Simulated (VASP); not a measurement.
# Ga2SeS2 (I4/mmm) in VASP: a series of runs

Ga2SeS2 is run at these levels: PBE; tasks: single point.

All numbers are computed with VASP 6.6.1; they aren't measurements. Logs are shortened: lines on timing, memory, paths and dates and some standing lists are left out, and cuts for length are marked.

## (1) The cell of the first run

The structure is tetragonal, space group I4/mmm (No. 139). The conventional cell has a = 3.727 Å, b = 3.727 Å, c = 15.248 Å, α = 90.00°, β = 90.00°, γ = 90.00°. Ga (site symmetry 4mm) has 5 S at 2.64 Å and 4 Se at 3.61 Å and 8 Ga at 3.73 to 3.76 Å within 3.8 Å. Se (site symmetry 4/mmm) has 2 S at 2.52 Å within 3.3 Å. Within 3.3 Å of S (site symmetry 4mm) lie 1 Se at 2.52 Å and 5 Ga at 2.64 Å.

The cell was generated, and may not be a known phase.

## (2) Single point, PBE

INCAR

```
SYSTEM = Ga2SeS2
  PREC = Accurate
  ENCUT = 520
  EDIFF = 1E-7
  ISMEAR = 0
  SIGMA = 0.1
  LREAL = .FALSE.
  LASPH = .TRUE.
  NELM = 80
  ALGO = Normal
  ISIF = 2
  LWAVE = .FALSE.
  LCHARG = .FALSE.
  GGA = PE
  NBANDS = 30
```

KPOINTS

```
Automatic mesh
0
G
  6 6 6
  0 0 0
```

POSCAR

```
Ga2SeS2
1.0
   -1.8632689507      1.8632689507      7.6238246081
    1.8632689507     -1.8632689507      7.6238246081
    1.8632689507      1.8632689507     -7.6238246081
Ga Se S
2 1 2
Direct
    0.1620746085      0.1620746085      0.0000000000
    0.8379253915      0.8379253915      0.0000000000
    0.5000000000      0.5000000000      0.0000000000
    0.6649616426      0.6649616426      0.0000000000
    0.3350383574      0.3350383574      0.0000000000
```

Potentials or basis: VASP PAW PBE potentials, release 64 (Ga_d, Se, S).

On the command line:

```bash
$ cat potpaw_PBE.64/Ga_d/POTCAR potpaw_PBE.64/Se/POTCAR potpaw_PBE.64/S/POTCAR > POTCAR
$ mpirun -np 1 vasp_std > vasp.out
```

OUTCAR:

```text
SYSTEM = Ga2SeS2
   PREC = Accurate
   ENCUT = 520
   EDIFF = 1E-7
   ISMEAR = 0
   LREAL = .FALSE.
   LASPH = .TRUE.
   NELM = 80
   ISIF = 2
   GGA = PE

 ion  position               nearest neighbor table
   1  0.162  0.162  0.000-   4 2.64   4 2.64   4 2.64   4 2.64   5 2.64
   2  0.838  0.838  0.000-   5 2.64   5 2.64   5 2.64   5 2.64   4 2.64
   3  0.500  0.500  0.000-   4 2.52   5 2.52
   4  0.665  0.665  0.000-   3 2.52   1 2.64   1 2.64   1 2.64   1 2.64   2 2.64
   5  0.335  0.335  0.000-   3 2.52   2 2.64   2 2.64   2 2.64   2 2.64   1 2.64

  LATTYP: Found a body centered tetragonal cell.
 ALAT       =     3.7265379014
 C/A-ratio  =     4.0916393767

  Lattice vectors:

 A1 = (  -1.8632689507,   1.8632689507,   7.6238246081)
 A2 = (   1.8632689507,  -1.8632689507,   7.6238246081)
 A3 = (   1.8632689507,   1.8632689507,  -7.6238246081)

Analysis of symmetry for initial positions (statically):
=====================================================================
 Subroutine PRICEL returns:
 Original cell was already a primitive cell.

 Routine SETGRP: Setting up the symmetry group for a
 body centered tetragonal supercell.

 Subroutine GETGRP returns: Found 16 space group operations
 (whereof 16 operations were pure point group operations)
 out of a pool of 16 trial point group operations.

The static configuration has the point symmetry D_4h.

Analysis of symmetry for dynamics (positions and initial velocities):
=====================================================================
 Subroutine PRICEL returns:
 Original cell was already a primitive cell.

 Routine SETGRP: Setting up the symmetry group for a
 body centered tetragonal supercell.

 Subroutine GETGRP returns: Found 16 space group operations
 (whereof 16 operations were pure point group operations)
 out of a pool of 16 trial point group operations.

The dynamic configuration has the point symmetry D_4h.

 Subroutine INISYM returns: Found 16 space group operations
 (whereof 16 operations are pure point group operations),
 and found     1 'primitive' translations

----------------------------------------------------------------------------------------

                                     Primitive cell

  volume of cell :     105.8727

  direct lattice vectors                    reciprocal lattice vectors
    -1.863268951  1.863268951  7.623824608     0.000000000  0.268345587  0.065583880
     1.863268951 -1.863268951  7.623824608     0.268345587  0.000000000  0.065583880
     1.863268951  1.863268951 -7.623824608     0.268345587  0.268345587  0.000000000

  length of vectors
     8.066364982  8.066364982  8.066364982     0.276243732  0.276243732  0.379497968

  position of ions in fractional coordinates (direct lattice)
     0.162074608  0.162074608  0.000000000
     0.837925392  0.837925392  0.000000000
     0.500000000  0.500000000  0.000000000
     0.664961643  0.664961643  0.000000000
     0.335038357  0.335038357  0.000000000

  ion indices of the primitive-cell ions
   primitive index   ion index
                 1           1
                 2           2
                 3           3
                 4           4
                 5           5

----------------------------------------------------------------------------------------

 KPOINTS: Automatic mesh

Automatic generation of k-mesh.
 Grid dimensions read from file:
 generate k-points for:    6    6    6

 Generating k-lattice:

  Cartesian coordinates                     Fractional coordinates (reciprocal lattice)
     0.000000000  0.044724264  0.010930647     0.166666667 -0.000000000  0.000000000
     0.044724264  0.000000000  0.010930647    -0.000000000  0.166666667  0.000000000
     0.044724264  0.044724264  0.000000000     0.000000000  0.000000000  0.166666667

  Length of vectors
     0.046040622  0.046040622  0.063249661

  Shift w.r.t. Gamma in fractional coordinates (k-lattice)
     0.000000000  0.000000000  0.000000000

 Subroutine IBZKPT returns following result:
 ===========================================

 Found     30 irreducible k-points:

 Following reciprocal coordinates:
            Coordinates               Weight
  0.000000  0.000000  0.000000      1.000000
  0.166667  0.000000 -0.000000      8.000000
  0.333333  0.000000 -0.000000      8.000000
  0.500000  0.000000  0.000000      4.000000
  0.166667  0.166667 -0.000000      8.000000
  0.333333  0.166667 -0.000000     16.000000
[... 16 lines left out ...]
 -0.333333 -0.333333  0.166667      8.000000
 -0.166667 -0.333333  0.166667      8.000000
 [... further k-points ...]
   k-points           NKPTS =     30   k-points in BZ     NKDIM =     30   number of bands    NBANDS=     30
   number of dos      NEDOS =    301   number of ions     NIONS =      5
   total plane-waves  NPLWV = 216000
   dimension x,y,z NGX =    60 NGY =   60 NGZ =   60
   dimension x,y,z NGXF=   120 NGYF=  120 NGZF=  120
   ions per type =               2   1   2
   NGX,Y,Z   is equivalent  to a cutoff of  12.37, 12.37, 12.37 a.u.
   NGXF,Y,Z  is equivalent  to a cutoff of  24.73, 24.73, 24.73 a.u.
 SYSTEM =  Ga2SeS2
   PREC   = accura    normal or accurate (medium, high low for compatibility)
   ISTART =      0    job   : 0-new  1-cont  2-samecut
   ICHARG =      2    charge: 1-file 2-atom 10-const
   ISPIN  =      1    spin polarized calculation?
   LNONCOLLINEAR =      F non collinear calculations
   LSORBIT =      F    spin-orbit coupling
   LASPH  =      T    aspherical Exc in radial PAW
   ENCUT  =  520.0 eV  38.22 Ry    6.18 a.u.  15.00 15.00 15.00*2*pi/ulx,y,z
   NELM   =     80;   NELMIN=  2; NELMDL= -5     # of ELM steps
   EDIFF  = 0.1E-06   stopping-criterion for ELM
   LREAL  =      F    real-space projection
   EDIFFG = 0.1E-05   stopping-criterion for IOM
   NSW    =      0    number of steps for IOM
   IBRION =     -1    ionic relax: 0-MD 1-quasi-New 2-CG
   NFREE  =      0    steps in history (QN), initial steepest desc. (CG)
   ISIF   =      2    stress and relaxation
   ISYM   =      2    0-nonsym 1-usesym 2-fastsym
   POTIM  = 0.5000    time-step for ionic-motion
   TEBEG  =    0.0;   TEEND  =   0.0 temperature during run
   PSTRESS=    0.0 pullay stress
   NELECT =      44.0000    total number of electrons
   NUPDOWN=      -1.0000    fix difference up-down
   EMIN   =  10.00;   EMAX   =-10.00  energy-range for DOS
   EFERMI =   0.00;   METHOD = LEGACY
   ISMEAR =     0;   SIGMA  =   0.10  broadening in eV -4-tet -1-fermi 0-gaus
   EFERMI_NEDOS =   21; number of points for ismear=-14 and -15
   IALGO  =     38    algorithm
   IMIX   =      4    mixing-type and parameters
     AMIX     =   0.40;   BMIX     =  1.00
     AMIX_MAG =   1.60;   BMIX_MAG =  1.00
  volume/ion in A,a.u.               =      21.17       142.89
  Fermi-wavevector in a.u.,A,eV,Ry     =   1.221699  2.308677 20.307371  1.492550
  Thomas-Fermi vector in A             =   2.356873
   LORBIT       =      0    0 simple, 1 ext, 2 COOP (PROOUT), +10 PAW based schemes
   GGA     = PE    functional components
   LHFCALC =     F    Hartree Fock is set to
   AEXX    =    0.0000 exact exchange contribution
   IVDW    =     0    specifies the selected vdW correction
   LEPSILON=     F    determine dielectric tensor
   LRPA    =     F    only Hartree local field effects (RPA)
 non-spin polarized calculation
 Gauss-broadening in eV      SIGMA  =   0.10
  energy-cutoff  :      520.00
  volume of cell :      105.87
 maximum number of plane-waves:      2872
   NGX = 29   NGY = 29   NGZ = 29

 number of electron      44.0000010 magnetization

 Free energy of the ion-electron system (eV)
  ---------------------------------------------------
  ext. energy  EPLUGINS =         0.00000000
  ---------------------------------------------------
  free energy    TOTEN  =       -17.65535720 eV

  energy without entropy =      -17.63192492  energy(sigma->0) =      -17.64364106

 E-fermi :   4.5336     XC(G=0):  -9.9113

 val. band max:        4.5274617847   @ k =  -0.3333   0.3333   0.1667
 cond. band min:       4.5573230546   @ k =  -0.1667  -0.1667   0.1667
 fundamental gap:      0.0298612699
 Fermi energy:         4.5335844026

 k-point     1 :       0.0000    0.0000    0.0000
  band No.  band energies     occupation
      1     -10.5965      2.00000
      2     -10.5815      2.00000
      3     -10.2715      2.00000
      4     -10.2704      2.00000
      5     -10.2704      2.00000
      6     -10.2594      2.00000
[... 22 lines left out ...]
     29      11.7376      0.00000
     30      11.7378      0.00000

 k-point     2 :       0.1667    0.0000   -0.0000
  band No.  band energies     occupation
      1     -10.5540      2.00000
      2     -10.4374      2.00000
      3     -10.2752      2.00000
      4     -10.2719      2.00000
      5     -10.2685      2.00000
      6     -10.2621      2.00000
[... 22 lines left out ...]
     29      10.1666      0.00000
     30      10.8163      0.00000

 k-point     3 :       0.3333    0.0000   -0.0000
  band No.  band energies     occupation
      1     -10.4466      2.00000
      2     -10.3143      2.00000
      3     -10.2869      2.00000
      4     -10.2850      2.00000
      5     -10.2823      2.00000
      6     -10.2709      2.00000
[... 22 lines left out ...]
     29       8.8787      0.00000
     30       9.9674      0.00000

 k-point     4 :       0.5000    0.0000    0.0000
  band No.  band energies     occupation
      1     -10.3550      2.00000
      2     -10.3486      2.00000
      3     -10.2950      2.00000
      4     -10.2948      2.00000
      5     -10.2854      2.00000
      6     -10.2788      2.00000
[... 616 lines left out ...]
     29       8.8530      0.00000
     30       9.9447      0.00000

 k-point    23 :      -0.3333   -0.3333    0.1667
  band No.  band energies     occupation
      1     -10.5578      2.00000
      2     -10.3569      2.00000
      3     -10.3004      2.00000
      4     -10.2767      2.00000
      5     -10.2764      2.00000
      6     -10.2655      2.00000
[... 22 lines left out ...]
     29       9.8552      0.00000
     30      10.4700      0.00000

 k-point    24 :      -0.1667   -0.3333    0.1667
  band No.  band energies     occupation
      1     -10.5825      2.00000
      2     -10.3902      2.00000
      3     -10.2762      2.00000
      4     -10.2720      2.00000
      5     -10.2684      2.00000
      6     -10.2624      2.00000
[... 22 lines left out ...]
     29      10.1596      0.00000
     30      10.8230      0.00000

 [... further k-points ...]
[... 5 lines left out ...]
  --------------------------------------------------------------------------------------
  -------------------------------------------------------------------------------------
  Total        0.1058111      0.1058111      0.1096895      0.0000000      0.0000000      0.0000000
  in kB        1.6012459      1.6012459      1.6599375      0.0000000      0.0000000      0.0000000
  external PRESSURE =       1.6208098 kB  Pullay stress =       0.0000000 kB

 VOLUME and BASIS-vectors are now :
 -----------------------------------------------------------------------------
  energy-cutoff  :      520.00
  volume of cell :      105.87
      direct lattice vectors                 reciprocal lattice vectors
    -1.863268951  1.863268951  7.623824608     0.000000000  0.268345587  0.065583880
     1.863268951 -1.863268951  7.623824608     0.268345587  0.000000000  0.065583880
     1.863268951  1.863268951 -7.623824608     0.268345587  0.268345587  0.000000000

 POSITION                                       TOTAL-FORCE (eV/Angst)
 -----------------------------------------------------------------------------------
      0.00000      0.00000      2.47126         0.000000      0.000000     -0.017833
      0.00000      0.00000     12.77639         0.000000      0.000000      0.017833
      0.00000      0.00000      7.62382        -0.000000     -0.000000      0.000000
      0.00000      0.00000     10.13910        -0.000000     -0.000000     -0.038650
      0.00000      0.00000      5.10855        -0.000000     -0.000000      0.038650
 -----------------------------------------------------------------------------------
    total drift:                                0.000000      0.000000     -0.000000

  FREE ENERGIE OF THE ION-ELECTRON SYSTEM (eV)
  ---------------------------------------------------
  free  energy   TOTEN  =       -17.6553572018 eV

  energy  without entropy=      -17.6319249160  energy(sigma->0) =      -17.64364106
```

Run time: 10 min. Hardware: 1 thread of Intel Xeon 8259CL, shared host; peak memory 0.54 GiB.

What came out:

```
Free energy            : -17.6554 eV
Pressure               : 0.2 GPa
Largest force          : 0.039 eV/Å
Band gap on the k mesh : zero (bands 22 and 23 overlap by 2.69 eV)
```

Forces on the atoms (eV/Å):
```
Ga   0.000  0.000 -0.018
Ga   0.000  0.000  0.018
Se   0.000  0.000  0.000
S    0.000  0.000 -0.039
S    0.000  0.000  0.039
```

Levels at points of the mesh, in eV from the Fermi level:
| k point | band 18 | band 19 | band 20 | band 21 | band 22 | band 23 | band 24 | band 25 | band 26 | band 27 |
| --- | --- | --- | --- | --- | --- | --- | --- | --- | --- | --- |
| (0.00, 0.00, 0.00) | -3.26 | -3.00 | -3.00 | -2.35 | 0.08 | 0.08 | 2.01 | 4.06 | 4.10 | 5.17 |
| (0.50, 0.00, 0.00) | -2.66 | -2.45 | -2.23 | 0.29 | 0.95 | 1.26 | 1.83 | 2.58 | 2.69 | 3.22 |
| (0.50, 0.50, 0.00) | -4.85 | -4.74 | -3.34 | -2.14 | -1.77 | -1.74 | 1.73 | 3.39 | 4.17 | 5.75 |
| (0.50, 0.50, 0.50) | -2.74 | -2.74 | -2.47 | -0.97 | -0.14 | -0.14 | 1.00 | 2.81 | 3.92 | 5.73 |

## (3) Single point, PBE

This run uses another cell than the first one, of 24.29 Å³/atom.

INCAR

```
PREC     = Accurate       # precision mode
ENCUT    = 520            # plane-wave cutoff, eV
EDIFF    = 1E-7           # SCF threshold, eV
ISMEAR   = 0              # smearing method
SIGMA    = 0.1            # smearing width, eV
LREAL    = False          # projectors in reciprocal space
LASPH    = True           # aspherical terms in the spheres
NELM     = 80             # most SCF steps
ALGO     = Normal         # electronic algorithm
ISIF     = 2              # what is computed and relaxed
LWAVE    = False          # write WAVECAR
LCHARG   = False          # write CHGCAR
GGA      = PE             # functional
NBANDS   = 30             # bands
```

KPOINTS

```
Automatic mesh
0
Gamma
  6 6 6
```

POSCAR

```
Ga2SeS2
1.0
   -2.1289253200      2.1289253200      6.7001848300
    2.1289253200     -2.1289253200      6.7001848300
    2.1289253200      2.1289253200     -6.7001848300
Ga Se S
2 1 2
Direct
    0.1390050100      0.1390050100      0.0000000000
    0.8609949900      0.8609949900      0.0000000000
    0.5000000000      0.5000000000      0.0000000000
    0.6379590000      0.6379590000      0.0000000000
    0.3620410000      0.3620410000      0.0000000000
```

Potentials or basis: VASP PAW PBE potentials, release 64 (Ga_d, Se, S).

On the command line:

```bash
$ cat potpaw_PBE.64/Ga_d/POTCAR potpaw_PBE.64/Se/POTCAR potpaw_PBE.64/S/POTCAR > POTCAR
$ mpirun -np 1 vasp_std > vasp.out
```

It took 7.8 min on 1 thread of Intel Xeon 8259CL, shared host; peak memory 0.48 GiB.

The run converged. Its results:

```
Free energy            : -11.6358 eV
Pressure               : 18.7 GPa
Largest force          : 12.383 eV/Å
Band gap on the k mesh : zero (bands 22 and 23 overlap by 0.72 eV)
```

Forces on the atoms (eV/Å):
```
Ga    0.000   0.000   0.113
Ga    0.000   0.000  -0.113
Se    0.000   0.000   0.000
S     0.000   0.000  12.383
S     0.000   0.000 -12.383
```

Stress tensor (GPa, compression positive):
```
-1.31  0.00  0.00
 0.00 -1.31  0.00
 0.00  0.00 58.57
```

Levels at points of the mesh, in eV from the Fermi level:
```
           k point  band 20  band 21  band 22  band 23  band 24  band 25
(0.00, 0.00, 0.00)    -3.89    -0.82     0.34     0.34     1.79     3.62
(0.50, 0.00, 0.00)    -1.37    -0.83    -0.18     0.27     1.08     1.53
(0.50, 0.50, 0.00)    -4.03    -1.48    -0.44    -0.38     2.54     3.50
(0.50, 0.50, 0.50)    -3.45    -0.55    -0.32    -0.32     2.30     2.99
```

Caveat: the stress differs along the axes, from -1 to 59 GPa; forces of over 1 eV/Å act on the atoms, so gaps and moduli don't describe the material at rest.

(Continued in part 2 of 2.)

The gap in the log of VASP goes by the Fermi energy; the results here count the filled bands.